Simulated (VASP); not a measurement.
# Cu (Fm-3m) in VASP: notebook

The runs below take Cu through single point, with r2SCAN.

Everything below comes from runs of VASP 6.6.1. Logs are shortened: lines on timing, memory, paths and dates and some standing lists are left out, and cuts for length are marked.

## (1) The cell of the first run

It takes space group Fm-3m (No. 225, cubic). The conventional cell has a = 3.630 Å, b = 3.630 Å, c = 3.630 Å, α = 90.00°, β = 90.00°, γ = 90.00°. Within 3.4 Å of Cu (site symmetry m-3m) lie 12 Cu at 2.57 Å.

## (2) Single point, r2SCAN

The input, POSCAR:

```
Cu
1.0
    0.0000000000      1.8152003087      1.8152003087
    1.8152003087      0.0000000000      1.8152003087
    1.8152003087      1.8152003087      0.0000000000
Cu
1
Direct
    0.0000000000      0.0000000000      0.0000000000
```

The input, INCAR.step1:

```
PREC = Accurate
ENCUT = 660
ISMEAR = 0
SIGMA = 0.05
LREAL = False
LASPH = True
NELM = 120
NBANDS = 12
GGA = PE
ALGO = Normal
EDIFF = 1E-5
LWAVE = True
LCHARG = False
GGA_COMPAT = False
```

The input, INCAR.step2:

```
PREC = Accurate
ENCUT = 660
EDIFF = 1E-6
ISMEAR = 0
SIGMA = 0.05
LREAL = False
LASPH = True
NELM = 120
ALGO = Normal
ISIF = 2
LWAVE = False
LCHARG = False
METAGGA = R2SCAN
LMIXTAU = True
NBANDS = 12
ISTART = 1
GGA_COMPAT = False
```

The input, KPOINTS:

```
Automatic mesh
0
Gamma
  20 20 20
```

Potentials or basis: VASP PAW PBE potentials, release 64 (Cu).

Command:

```sh
> cat potpaw_PBE.64/Cu/POTCAR > POTCAR
> cp INCAR.step1 INCAR
> mpirun -np 1 vasp_std > vasp.out
> cp INCAR.step2 INCAR
> mpirun -np 1 vasp_std > vasp.out
```

OUTCAR:

```text
PREC = Accurate
   ENCUT = 660
   EDIFF = 1E-6
   ISMEAR = 0
   LREAL = False
   LASPH = True
   NELM = 120
   ISIF = 2
   METAGGA = R2SCAN
   ISTART = 1

 ion  position               nearest neighbor table
   1  0.000  0.000  0.000-

  LATTYP: Found a face centered cubic cell.
 ALAT       =     3.6304006174

  Lattice vectors:

 A1 = (   0.0000000000,   1.8152003087,   1.8152003087)
 A2 = (   1.8152003087,   0.0000000000,   1.8152003087)
 A3 = (   1.8152003087,   1.8152003087,   0.0000000000)

Analysis of symmetry for initial positions (statically):
=====================================================================
 Subroutine PRICEL returns:
 Original cell was already a primitive cell.

 Routine SETGRP: Setting up the symmetry group for a
 face centered cubic supercell.

 Subroutine GETGRP returns: Found 48 space group operations
 (whereof 48 operations were pure point group operations)
 out of a pool of 48 trial point group operations.

The static configuration has the point symmetry O_h .

Analysis of symmetry for dynamics (positions and initial velocities):
=====================================================================
 Subroutine PRICEL returns:
 Original cell was already a primitive cell.

 Routine SETGRP: Setting up the symmetry group for a
 face centered cubic supercell.

 Subroutine GETGRP returns: Found 48 space group operations
 (whereof 48 operations were pure point group operations)
 out of a pool of 48 trial point group operations.

The dynamic configuration has the point symmetry O_h .

 Subroutine INISYM returns: Found 48 space group operations
 (whereof 48 operations are pure point group operations),
 and found     1 'primitive' translations

----------------------------------------------------------------------------------------

                                     Primitive cell

  volume of cell :      11.9620

  direct lattice vectors                    reciprocal lattice vectors
     0.000000000  1.815200309  1.815200309    -0.275451694  0.275451694  0.275451694
     1.815200309  0.000000000  1.815200309     0.275451694 -0.275451694  0.275451694
     1.815200309  1.815200309  0.000000000     0.275451694  0.275451694 -0.275451694

  length of vectors
     2.567080895  2.567080895  2.567080895     0.477096329  0.477096329  0.477096329

  position of ions in fractional coordinates (direct lattice)
     0.000000000  0.000000000  0.000000000

  ion indices of the primitive-cell ions
   primitive index   ion index
                 1           1

----------------------------------------------------------------------------------------

 KPOINTS: Automatic mesh

Automatic generation of k-mesh.
 Grid dimensions read from file:
 generate k-points for:   20   20   20

 Generating k-lattice:

  Cartesian coordinates                     Fractional coordinates (reciprocal lattice)
    -0.013772585  0.013772585  0.013772585     0.050000000  0.000000000  0.000000000
     0.013772585 -0.013772585  0.013772585     0.000000000  0.050000000  0.000000000
     0.013772585  0.013772585 -0.013772585     0.000000000  0.000000000  0.050000000

  Length of vectors
     0.023854816  0.023854816  0.023854816

  Shift w.r.t. Gamma in fractional coordinates (k-lattice)
     0.000000000  0.000000000  0.000000000

 Subroutine IBZKPT returns following result:
 ===========================================

 Found    256 irreducible k-points:

 Following reciprocal coordinates:
            Coordinates               Weight
  0.000000  0.000000  0.000000      1.000000
  0.050000  0.000000  0.000000      8.000000
  0.100000  0.000000  0.000000      8.000000
  0.150000  0.000000  0.000000      8.000000
  0.200000  0.000000  0.000000      8.000000
  0.250000  0.000000  0.000000      8.000000
[... 16 lines left out ...]
 -0.400000  0.050000  0.000000     24.000000
 -0.350000  0.050000  0.000000     24.000000
 [... further k-points ...]
   k-points           NKPTS =    256   k-points in BZ     NKDIM =    256   number of bands    NBANDS=     12
   number of dos      NEDOS =    301   number of ions     NIONS =      1
   total plane-waves  NPLWV =  13824
   dimension x,y,z NGX =    24 NGY =   24 NGZ =   24
   dimension x,y,z NGXF=    48 NGYF=   48 NGZF=   48
   ions per type =               1
   NGX,Y,Z   is equivalent  to a cutoff of  15.54, 15.54, 15.54 a.u.
   NGXF,Y,Z  is equivalent  to a cutoff of  31.09, 31.09, 31.09 a.u.
 SYSTEM =  unknown system
   PREC   = accura    normal or accurate (medium, high low for compatibility)
   ISTART =      1    job   : 0-new  1-cont  2-samecut
   ICHARG =      0    charge: 1-file 2-atom 10-const
   ISPIN  =      1    spin polarized calculation?
   LNONCOLLINEAR =      F non collinear calculations
   LSORBIT =      F    spin-orbit coupling
   LASPH  =      T    aspherical Exc in radial PAW
   ENCUT  =  660.0 eV  48.51 Ry    6.96 a.u.   5.38  5.38  5.38*2*pi/ulx,y,z
   NELM   =    120;   NELMIN=  2; NELMDL=  0     # of ELM steps
   EDIFF  = 0.1E-05   stopping-criterion for ELM
   LREAL  =      F    real-space projection
   EDIFFG = 0.1E-04   stopping-criterion for IOM
   NSW    =      0    number of steps for IOM
   IBRION =     -1    ionic relax: 0-MD 1-quasi-New 2-CG
   NFREE  =      0    steps in history (QN), initial steepest desc. (CG)
   ISIF   =      2    stress and relaxation
   ISYM   =      2    0-nonsym 1-usesym 2-fastsym
   POTIM  = 0.5000    time-step for ionic-motion
   TEBEG  =    0.0;   TEEND  =   0.0 temperature during run
   PSTRESS=    0.0 pullay stress
   NELECT =      11.0000    total number of electrons
   NUPDOWN=      -1.0000    fix difference up-down
   EMIN   =  10.00;   EMAX   =-10.00  energy-range for DOS
   EFERMI =   0.00;   METHOD = LEGACY
   ISMEAR =     0;   SIGMA  =   0.05  broadening in eV -4-tet -1-fermi 0-gaus
   EFERMI_NEDOS =   21; number of points for ismear=-14 and -15
   IALGO  =     38    algorithm
   IMIX   =      4    mixing-type and parameters
     AMIX     =   0.40;   BMIX     =  1.00
     AMIX_MAG =   1.60;   BMIX_MAG =  1.00
  volume/ion in A,a.u.               =      11.96        80.72
  Fermi-wavevector in a.u.,A,eV,Ry     =   1.591981  3.008408 34.482646  2.534403
  Thomas-Fermi vector in A             =   2.690437
   LORBIT       =      0    0 simple, 1 ext, 2 COOP (PROOUT), +10 PAW based schemes
   METAGGA = R2SCAN    functional components
   LHFCALC =     F    Hartree Fock is set to
   AEXX    =    0.0000 exact exchange contribution
   IVDW    =     0    specifies the selected vdW correction
   LEPSILON=     F    determine dielectric tensor
   LRPA    =     F    only Hartree local field effects (RPA)
 non-spin polarized calculation
 Gauss-broadening in eV      SIGMA  =   0.05
  energy-cutoff  :      660.00
  volume of cell :       11.96
 maximum number of plane-waves:       477
 NGX is ok and might be reduce to    24

 number of electron      10.9999998 magnetization

 Free energy of the ion-electron system (eV)
  ---------------------------------------------------
  ext. energy  EPLUGINS =         0.00000000
  ---------------------------------------------------
  free energy    TOTEN  =       -10.81957072 eV

  energy without entropy =      -10.81928885  energy(sigma->0) =      -10.81942979

 E-fermi :   7.1975     XC(G=0): -13.6583

 val. band max:        7.1889554630   @ k =   0.5000   0.2500   0.1000
 cond. band min:       7.2620889301   @ k =   0.5000   0.3500   0.1500
 fundamental gap:      0.0731334670
 Fermi energy:         7.1974726657

 k-point     1 :       0.0000    0.0000    0.0000
  band No.  band energies     occupation
      1      -2.3251      2.00000
      2       4.1479      2.00000
      3       4.1479      2.00000
      4       4.1479      2.00000
      5       4.9466      2.00000
      6       4.9466      2.00000
      7      30.5174      0.00000
      8      33.4487      0.00000
      9      33.4487      0.00000
     10      33.4487      0.00000
     11      35.8234      0.00000
     12      35.8234      0.00000

 k-point     2 :       0.0500    0.0000    0.0000
  band No.  band energies     occupation
      1      -2.2312      2.00000
      2       4.1281      2.00000
      3       4.1653      2.00000
      4       4.1653      2.00000
      5       4.9396      2.00000
      6       4.9396      2.00000
      7      30.0137      0.00000
      8      32.1263      0.00000
      9      33.1074      0.00000
     10      33.1074      0.00000
     11      36.2992      0.00000
     12      36.2992      0.00000

 k-point     3 :       0.1000    0.0000    0.0000
  band No.  band energies     occupation
      1      -1.9520      2.00000
      2       4.0731      2.00000
      3       4.2118      2.00000
      4       4.2118      2.00000
      5       4.9241      2.00000
      6       4.9241      2.00000
      7      27.9741      0.00000
      8      31.3785      0.00000
      9      32.4694      0.00000
     10      32.4694      0.00000
     11      37.3093      0.00000
     12      37.3093      0.00000
[... 286 lines left out ...]
 k-point    23 :      -0.4000    0.0500    0.0000
  band No.  band energies     occupation
      1       1.9681      2.00000
      2       4.1116      2.00000
      3       4.1579      2.00000
      4       4.8792      2.00000
      5       5.4002      2.00000
      6       5.8951      2.00000
      7      12.8757      0.00000
      8      27.7898      0.00000
      9      29.8107      0.00000
     10      30.5485      0.00000
     11      33.4379      0.00000
     12      34.8722      0.00000

 k-point    24 :      -0.3500    0.0500    0.0000
  band No.  band energies     occupation
      1       1.6094      2.00000
      2       4.1631      2.00000
      3       4.2025      2.00000
      4       4.3498      2.00000
      5       5.2716      2.00000
      6       5.5603      2.00000
      7      14.7841      0.00000
      8      27.7282      0.00000
      9      30.2159      0.00000
     10      31.2865      0.00000
     11      33.5231      0.00000
     12      35.3288      0.00000

 [... further k-points ...]

------------------------ aborting loop because EDIFF is reached ----------------------------------------

  FORCE on cell =-STRESS in cart. coord.  units (eV):
  Direction    XX          YY          ZZ          XY          YZ          ZX
  --------------------------------------------------------------------------------------
  -------------------------------------------------------------------------------------
  Total       -0.4529649     -0.4529649     -0.4529649     -0.0000000     -0.0000000      0.0000000
  in kB      -60.6696499    -60.6696499    -60.6696499     -0.0000000     -0.0000000      0.0000000
  external PRESSURE =     -60.6696499 kB  Pullay stress =       0.0000000 kB

 VOLUME and BASIS-vectors are now :
 -----------------------------------------------------------------------------
  energy-cutoff  :      660.00
  volume of cell :       11.96
      direct lattice vectors                 reciprocal lattice vectors
     0.000000000  1.815200309  1.815200309    -0.275451694  0.275451694  0.275451694
     1.815200309  0.000000000  1.815200309     0.275451694 -0.275451694  0.275451694
     1.815200309  1.815200309  0.000000000     0.275451694  0.275451694 -0.275451694

 POSITION                                       TOTAL-FORCE (eV/Angst)
 -----------------------------------------------------------------------------------
      0.00000      0.00000      0.00000         0.000000     -0.000000      0.000000
 -----------------------------------------------------------------------------------
    total drift:                                0.000000      0.000000     -0.000000

  FREE ENERGIE OF THE ION-ELECTRON SYSTEM (eV)
  ---------------------------------------------------
  free  energy   TOTEN  =       -10.8195707190 eV

  energy  without entropy=      -10.8192888530  energy(sigma->0) =      -10.81942979
```

Wall time 3 min (1 thread of Intel Xeon 8481C, shared host); peak memory 0.18 GiB.

Results:

| Quantity | Value |
| --- | --- |
| Free energy | -10.8196 eV |
| Pressure | -6.1 GPa |
| Band gap on the k mesh | zero (an odd number of electrons rules out a gap without spin polarisation) |

Caveat: the cell stands under tension; the PAW data sets were made with another functional, which shifts forces and pressure a little.

## (3) Single point, r2SCAN (11.44 Å³/atom)

This run uses another cell than the first one, of 11.44 Å³/atom.

The input, POSCAR:

```
Cu
1.0
    0.0000000000      1.7886387423      1.7886387423
    1.7886387423      0.0000000000      1.7886387423
    1.7886387423      1.7886387423      0.0000000000
Cu
1
Direct
    0.0000000000      0.0000000000      0.0000000000
```

The input, INCAR.step1:

```
  PREC = Accurate
  ENCUT = 660
  ISMEAR = 0
  SIGMA = 0.05
  LREAL = F
  LASPH = T
  NELM = 120
  NBANDS = 12
  GGA = PE
  ALGO = Normal
  EDIFF = 1E-5
  LWAVE = T
  LCHARG = F
  GGA_COMPAT = F
```

The input, INCAR.step2:

```
  PREC = Accurate
  ENCUT = 660
  EDIFF = 1E-6
  ISMEAR = 0
  SIGMA = 0.05
  LREAL = F
  LASPH = T
  NELM = 120
  ALGO = Normal
  ISIF = 2
  LWAVE = F
  LCHARG = T
  METAGGA = R2SCAN
  LMIXTAU = T
  LELF = T
  LVHAR = T
  NBANDS = 12
  ISTART = 1
  GGA_COMPAT = F
```

The input, KPOINTS:

```
regular mesh
0
Gamma
  20 20 20
```

Potentials or basis: VASP PAW PBE potentials, release 64 (Cu).

Command:

```sh
> cat potpaw_PBE.64/Cu/POTCAR > POTCAR
> cp INCAR.step1 INCAR
> mpirun -np 1 vasp_std > vasp.out
> cp INCAR.step2 INCAR
> mpirun -np 1 vasp_std > vasp.out
```

OUTCAR:

```text
PREC = Accurate
   ENCUT = 660
   EDIFF = 1E-6
   ISMEAR = 0
   LREAL = F
   LASPH = T
   NELM = 120
   ISIF = 2
   METAGGA = R2SCAN
   ISTART = 1

 ion  position               nearest neighbor table
   1  0.000  0.000  0.000-

  LATTYP: Found a face centered cubic cell.
 ALAT       =     3.5772774846

  Lattice vectors:

 A1 = (   0.0000000000,   1.7886387423,   1.7886387423)
 A2 = (   1.7886387423,   0.0000000000,   1.7886387423)
 A3 = (   1.7886387423,   1.7886387423,   0.0000000000)

Analysis of symmetry for initial positions (statically):
=====================================================================
 Subroutine PRICEL returns:
 Original cell was already a primitive cell.

 Routine SETGRP: Setting up the symmetry group for a
 face centered cubic supercell.

 Subroutine GETGRP returns: Found 48 space group operations
 (whereof 48 operations were pure point group operations)
 out of a pool of 48 trial point group operations.

The static configuration has the point symmetry O_h .

[... 167 lines left out ...]
  band No.  band energies     occupation
      1      -2.1288      2.00000
      2       4.5561      2.00000
      3       4.5561      2.00000
      4       4.5561      2.00000
      5       5.4133      2.00000
      6       5.4133      2.00000
      7      31.4334      0.00000
      8      34.7197      0.00000
      9      34.7197      0.00000
     10      34.7197      0.00000
     11      37.1353      0.00000
     12      37.1353      0.00000
[... 331 lines left out ...]
 k-point    24 :      -0.3500    0.0500    0.0000
  band No.  band energies     occupation
      1       1.8993      2.00000
      2       4.5714      2.00000
      3       4.6140      2.00000
      4       4.7499      2.00000
      5       5.7596      2.00000
      6       6.0631      2.00000
      7      15.6050      0.00000
      8      28.7909      0.00000
      9      31.2798      0.00000
     10      32.6017      0.00000
     11      34.7312      0.00000
     12      36.6144      0.00000

 [... further k-points ...]

------------------------ aborting loop because EDIFF is reached ----------------------------------------

  FORCE on cell =-STRESS in cart. coord.  units (eV):
  Direction    XX          YY          ZZ          XY          YZ          ZX
  --------------------------------------------------------------------------------------
  -------------------------------------------------------------------------------------
  Total        0.0274916      0.0274916      0.0274916     -0.0000000     -0.0000000     -0.0000000
  in kB        3.8486854      3.8486854      3.8486854     -0.0000000     -0.0000000     -0.0000000
  external PRESSURE =       3.8486854 kB  Pullay stress =       0.0000000 kB

 VOLUME and BASIS-vectors are now :
 -----------------------------------------------------------------------------
  energy-cutoff  :      660.00
  volume of cell :       11.44
      direct lattice vectors                 reciprocal lattice vectors
     0.000000000  1.788638742  1.788638742    -0.279542195  0.279542195  0.279542195
     1.788638742  0.000000000  1.788638742     0.279542195 -0.279542195  0.279542195
     1.788638742  1.788638742  0.000000000     0.279542195  0.279542195 -0.279542195

 POSITION                                       TOTAL-FORCE (eV/Angst)
 -----------------------------------------------------------------------------------
      0.00000      0.00000      0.00000         0.000000      0.000000     -0.000000
 -----------------------------------------------------------------------------------
    total drift:                               -0.000000      0.000000      0.000000

  FREE ENERGIE OF THE ION-ELECTRON SYSTEM (eV)
  ---------------------------------------------------
  free  energy   TOTEN  =       -10.8283295473 eV

  energy  without entropy=      -10.8280512909  energy(sigma->0) =      -10.82819042
```

OUTCAR.step1:

```text
PREC = Accurate
   ENCUT = 660
   ISMEAR = 0
   LREAL = F
   LASPH = T
[... 576 lines left out ...]

 POSITION                                       TOTAL-FORCE (eV/Angst)
 -----------------------------------------------------------------------------------
      0.00000      0.00000      0.00000        -0.000000     -0.000000      0.000000
 -----------------------------------------------------------------------------------
    total drift:                               -0.000000      0.000000      0.000000

  FREE ENERGIE OF THE ION-ELECTRON SYSTEM (eV)
  ---------------------------------------------------
  free  energy   TOTEN  =        -3.7162233049 eV

  energy  without entropy=       -3.7159487968  energy(sigma->0) =       -3.71608605
```

OSZICAR.step1:

```text
N       E                     dE             d eps       ncg     rms          rms(c)
DAV:   1     0.492154771720E+02    0.49215E+02   -0.62509E+03  6764   0.187E+03
DAV:   2    -0.291093361784E+01   -0.52126E+02   -0.48029E+02  6328   0.232E+02
DAV:   3    -0.461992772881E+01   -0.17090E+01   -0.16912E+01  7104   0.461E+01
DAV:   4    -0.463111831018E+01   -0.11191E-01   -0.11189E-01  6964   0.332E+00
DAV:   5    -0.463121742777E+01   -0.99118E-04   -0.99116E-04  7400   0.317E-01    0.771E+00
DAV:   6    -0.407090290074E+01    0.56031E+00   -0.14049E+01  7360   0.728E+01    0.372E+00
DAV:   7    -0.372989568578E+01    0.34101E+00   -0.21522E+00  7348   0.284E+01    0.619E-01
DAV:   8    -0.371751550162E+01    0.12380E-01   -0.45542E-03  7396   0.837E-01    0.270E-01
DAV:   9    -0.371621960115E+01    0.12959E-02   -0.78018E-03  7816   0.157E+00    0.271E-02
DAV:  10    -0.371622330488E+01   -0.37037E-05   -0.26940E-05  6484   0.863E-02
   1 F= -.37162233E+01 E0= -.37160861E+01  d E =-.274508E-03
```

Wall time 2.1 min (1 thread of Intel Xeon 8481C, shared host); peak memory 0.18 GiB.

What came out:

```
Free energy            : -10.8283 eV
Pressure               : 0.4 GPa
Band gap on the k mesh : zero (an odd number of electrons rules out a gap without spin polarisation)
```

Levels at points of the mesh, in eV from the Fermi level:
```tsv
k point	band 2	band 3	band 4	band 5	band 6	band 7	band 8	band 9	band 10	band 11
(0.00, 0.00, 0.00)	-3.20	-3.20	-3.20	-2.34	-2.34	23.68	26.96	26.96	26.96	29.38
(0.50, 0.00, 0.00)	-3.25	-3.25	-1.73	-1.73	-1.11	4.17	22.17	23.69	23.69	26.57
(0.50, 0.50, 0.00)	-4.72	-1.76	-1.57	-1.57	1.60	7.69	14.05	14.05	18.49	21.73
```

Caveat: the PAW data sets were made with another functional, which shifts forces and pressure a little.

The gap in the log of VASP goes by the Fermi energy; the results here count the filled bands.